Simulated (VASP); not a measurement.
# TiAl3 (Pm-3m) in VASP: further runs, part 2 of 2

VASP 6.6.1. The steps go on from the part before.

## (3) Single point, r2SCAN

This run uses another cell than the first one, of 14.70 Å³/atom.

Contents of POSCAR:

```
TiAl3
1.0
    3.8886127741      0.0000000000      0.0000000000
    0.0000000000      3.8886127741      0.0000000000
    0.0000000000      0.0000000000      3.8886127741
Ti Al
1 3
Direct
    0.0000000000      0.0000000000      0.0000000000
    0.5000000000      0.5000000000      0.0000000000
    0.5000000000      0.0000000000      0.5000000000
    0.0000000000      0.5000000000      0.5000000000
```

Contents of INCAR.step1:

```
PREC = Accurate
ENCUT = 550
ISMEAR = -1
SIGMA = 0.2
LREAL = F
LASPH = T
NELM = 120
NBANDS = 18
GGA = PE
ALGO = Normal
EDIFF = 1E-5
LWAVE = T
LCHARG = F
GGA_COMPAT = F
```

Contents of INCAR.step2:

```
PREC = Accurate
ENCUT = 550
EDIFF = 1E-6
ISMEAR = -1
SIGMA = 0.2
LREAL = F
LASPH = T
NELM = 120
ALGO = Normal
ISIF = 2
LWAVE = F
LCHARG = T
METAGGA = R2SCAN
LMIXTAU = T
LELF = T
LVHAR = T
NBANDS = 18
ISTART = 1
GGA_COMPAT = F
```

Contents of KPOINTS:

```
Automatic mesh
0
Gamma
  6 6 6
```

Potentials or basis: VASP PAW PBE potentials, release 64 (Ti_sv, Al).

The run is started by

```
cat potpaw_PBE.64/Ti_sv/POTCAR potpaw_PBE.64/Al/POTCAR > POTCAR
cp INCAR.step1 INCAR
mpirun -np 1 vasp_std > vasp.out
cp INCAR.step2 INCAR
mpirun -np 1 vasp_std > vasp.out
```

OUTCAR:

```text
PREC = Accurate
   ENCUT = 550
   EDIFF = 1E-6
   ISMEAR = -1
   LREAL = F
   LASPH = T
   NELM = 120
   ISIF = 2
   METAGGA = R2SCAN
   ISTART = 1

 ion  position               nearest neighbor table
   1  0.000  0.000  0.000-   2 2.75   3 2.75   4 2.75   3 2.75   4 2.75   2 2.75   4 2.75   4 2.75
                             2 2.75   3 2.75   3 2.75   2 2.75
   2  0.500  0.500  0.000-   1 2.75   3 2.75   4 2.75   3 2.75   4 2.75   1 2.75   3 2.75   3 2.75
                             1 2.75   4 2.75   4 2.75   1 2.75
   3  0.500  0.000  0.500-   1 2.75   2 2.75   4 2.75   1 2.75   2 2.75   2 2.75   4 2.75   2 2.75
                             1 2.75   4 2.75   1 2.75   4 2.75
   4  0.000  0.500  0.500-   1 2.75   2 2.75   3 2.75   1 2.75   2 2.75   1 2.75   3 2.75   1 2.75
                             2 2.75   3 2.75   2 2.75   3 2.75

  LATTYP: Found a simple cubic cell.
 ALAT       =     3.8886127741

  Lattice vectors:

 A1 = (   3.8886127741,   0.0000000000,   0.0000000000)
 A2 = (   0.0000000000,   3.8886127741,   0.0000000000)
 A3 = (   0.0000000000,   0.0000000000,   3.8886127741)

Analysis of symmetry for initial positions (statically):
=====================================================================
 Subroutine PRICEL returns:
 Original cell was already a primitive cell.

 Routine SETGRP: Setting up the symmetry group for a
 simple cubic supercell.

 Subroutine GETGRP returns: Found 48 space group operations
 (whereof 48 operations were pure point group operations)
 out of a pool of 48 trial point group operations.

The static configuration has the point symmetry O_h .

Analysis of symmetry for dynamics (positions and initial velocities):
=====================================================================
 Subroutine PRICEL returns:
 Original cell was already a primitive cell.

 Routine SETGRP: Setting up the symmetry group for a
 simple cubic supercell.

[... 121 lines left out ...]
   IMIX   =      4    mixing-type and parameters
     AMIX     =   0.40;   BMIX     =  1.00
     AMIX_MAG =   1.60;   BMIX_MAG =  1.00
  volume/ion in A,a.u.               =      14.70        99.20
  Fermi-wavevector in a.u.,A,eV,Ry     =   1.161502  2.194920 18.355436  1.349086
  Thomas-Fermi vector in A             =   2.298073
   LORBIT       =      0    0 simple, 1 ext, 2 COOP (PROOUT), +10 PAW based schemes
   METAGGA = R2SCAN    functional components
   LHFCALC =     F    Hartree Fock is set to
   AEXX    =    0.0000 exact exchange contribution
   IVDW    =     0    specifies the selected vdW correction
   LEPSILON=     F    determine dielectric tensor
   LRPA    =     F    only Hartree local field effects (RPA)
 non-spin polarized calculation
  energy-cutoff  :      550.00
  volume of cell :       58.80
 maximum number of plane-waves:      1750
 NGX is ok and might be reduce to    30

 number of electron      20.9999998 magnetization

 Free energy of the ion-electron system (eV)
  ---------------------------------------------------
  ext. energy  EPLUGINS =         0.00000000
  ---------------------------------------------------
  free energy    TOTEN  =       -34.88737866 eV

  energy without entropy =      -34.65027825  energy(sigma->0) =      -34.76882846

 E-fermi :   9.6611     XC(G=0): -11.8118

 val. band max:        9.5535441913   @ k =   0.1667   0.1667   0.0000
 cond. band min:       9.7369325801   @ k =   0.3333   0.3333   0.1667
 fundamental gap:      0.1833883888
 Fermi energy:         9.6610704073

 k-point     1 :       0.0000    0.0000    0.0000
  band No.  band energies     occupation
      1     -49.4723      2.00000
      2     -24.7551      2.00000
      3     -24.7551      2.00000
      4     -24.7551      2.00000
      5      -2.0763      2.00000
      6       6.4006      2.00000
[... 397 lines left out ...]
      5       4.1055      2.00000
      6       4.2073      2.00000
[... 10 lines left out ...]
     17      12.9353      0.00000
     18      22.1673      0.00000

------------------------ aborting loop because EDIFF is reached ----------------------------------------

  FORCE on cell =-STRESS in cart. coord.  units (eV):
  Direction    XX          YY          ZZ          XY          YZ          ZX
  --------------------------------------------------------------------------------------
  -------------------------------------------------------------------------------------
  Total        2.4911575      2.4911575      2.4911575     -0.0000000      0.0000000     -0.0000000
  in kB       67.8777866     67.8777866     67.8777866     -0.0000000      0.0000000     -0.0000000
  external PRESSURE =      67.8777866 kB  Pullay stress =       0.0000000 kB

 VOLUME and BASIS-vectors are now :
 -----------------------------------------------------------------------------
  energy-cutoff  :      550.00
  volume of cell :       58.80
      direct lattice vectors                 reciprocal lattice vectors
     3.888612774  0.000000000  0.000000000     0.257161116  0.000000000  0.000000000
     0.000000000  3.888612774  0.000000000     0.000000000  0.257161116  0.000000000
     0.000000000  0.000000000  3.888612774     0.000000000  0.000000000  0.257161116

 POSITION                                       TOTAL-FORCE (eV/Angst)
 -----------------------------------------------------------------------------------
      0.00000      0.00000      0.00000         0.000000      0.000000      0.000000
      1.94431      1.94431      0.00000         0.000000      0.000000      0.000000
      1.94431      0.00000      1.94431         0.000000      0.000000      0.000000
      0.00000      1.94431      1.94431         0.000000      0.000000      0.000000
 -----------------------------------------------------------------------------------
    total drift:                                0.000000     -0.000000      0.000000

  FREE ENERGIE OF THE ION-ELECTRON SYSTEM (eV)
  ---------------------------------------------------
  free  energy   TOTEN  =       -34.8873786593 eV

  energy  without entropy=      -34.6502782519  energy(sigma->0) =      -34.76882846
```

OUTCAR.step1:

```text
PREC = Accurate
   ENCUT = 550
   ISMEAR = -1
   LREAL = F
   LASPH = T
[... 644 lines left out ...]
      0.00000      0.00000      0.00000         0.000000      0.000000      0.000000
      1.94431      1.94431      0.00000         0.000000      0.000000      0.000000
      1.94431      0.00000      1.94431         0.000000      0.000000      0.000000
      0.00000      1.94431      1.94431         0.000000      0.000000      0.000000
 -----------------------------------------------------------------------------------
    total drift:                                0.000000     -0.000000      0.000000

  FREE ENERGIE OF THE ION-ELECTRON SYSTEM (eV)
  ---------------------------------------------------
  free  energy   TOTEN  =       -20.5823822080 eV

  energy  without entropy=      -20.3232088758  energy(sigma->0) =      -20.45279554
```

OSZICAR.step1:

```text
N       E                     dE             d eps       ncg     rms          rms(c)
DAV:   1     0.132103944425E+03    0.13210E+03   -0.95122E+03   720   0.114E+03
DAV:   2    -0.126135878631E+02   -0.14472E+03   -0.14081E+03   734   0.297E+02
DAV:   3    -0.222039199568E+02   -0.95903E+01   -0.93509E+01  1118   0.691E+01
DAV:   4    -0.224779075126E+02   -0.27399E+00   -0.27330E+00   884   0.109E+01
DAV:   5    -0.224854863187E+02   -0.75788E-02   -0.75772E-02  1034   0.177E+00    0.117E+01
DAV:   6    -0.214060417555E+02    0.10794E+01   -0.21634E+01   960   0.348E+01    0.723E+00
DAV:   7    -0.206560559429E+02    0.74999E+00   -0.91928E+00   900   0.209E+01    0.353E+00
DAV:   8    -0.206338362637E+02    0.22220E-01   -0.12119E+00   912   0.821E+00    0.177E+00
DAV:   9    -0.205824127956E+02    0.51423E-01   -0.37152E-01   906   0.454E+00    0.252E-01
DAV:  10    -0.205844511861E+02   -0.20384E-02   -0.10037E-02   946   0.674E-01    0.339E-01
DAV:  11    -0.205824297346E+02    0.20215E-02   -0.74812E-03   974   0.598E-01    0.764E-02
DAV:  12    -0.205823819973E+02    0.47737E-04   -0.49342E-04  1010   0.149E-01    0.366E-02
DAV:  13    -0.205823822080E+02   -0.21073E-06   -0.56406E-06   488   0.191E-02
   1 F= -.20582382E+02 E0= -.20452796E+02  d E =-.259173E+00
```

Wall time 76 s (1 thread of Intel Xeon 8481C, shared host); peak memory 0.18 GiB.

What came out:

```yaml
Free_energy: -34.8874 eV
Pressure: 6.8 GPa
Band_gap_on_the_k_mesh: zero (an odd number of electrons rules out a gap without spin polarisation)
```

Caveat: the cell stands under pressure; the PAW data sets were made with another functional, which shifts forces and pressure a little.

The gap in the log of VASP goes by the Fermi energy; the results here count the filled bands.